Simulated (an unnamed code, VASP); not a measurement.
**One calculation of KBr, two programs**

```
K Br
1.0
     4.64239    0.00000    0.00000
    -2.32119    4.02042    0.00000
     0.00000    0.00000    8.10767
K Br
2 2
Direct
  0.00000 0.00000 0.00000
  0.00000 0.00000 0.50000
  0.33333 0.66667 0.25000
  0.66667 0.33333 0.75000
```

Alike in both runs: task single point; functional PBE; k mesh 6 × 6 × 4; no spin polarisation.

```csv
,VASP,unnamed code
version,VASP 6.6.1,unnamed code
potentials or method,"VASP PAW PBE potentials, release 64 (K_sv, Br)","plane waves, PAW"
plane-wave cutoff (eV),520,420
occupations,"gaussian, width 0.01 eV",fixed
valence electrons in the cell,32,32
```

```csv
,VASP,unnamed code,unnamed code less VASP
gap on the k mesh at the Fermi level (eV),4.24,4.24,+0.001
pressure (GPa),0.0,0.0,-0.03
```

Cost of the runs:

|  | VASP | unnamed code |
| --- | --- | --- |
| wall time | not given | 2.3 s |
| run on | 1 core | 2 threads |
| processor | Intel Xeon 6975P-C (Granite Rapids) | Arm Neoverse V1 |
| launch command | `mpirun -np 1 vasp_std > vasp.out` | `dft run input.yaml --threads 2 --pin off --max-ram 2764MiB --backend cpu --events-out ev --progress --plain --runs-dir out` |

Each time is that of a single run on a host shared with other jobs, which can slow it. A run may also have computed things that aren't shown. The unnamed code was a development build.
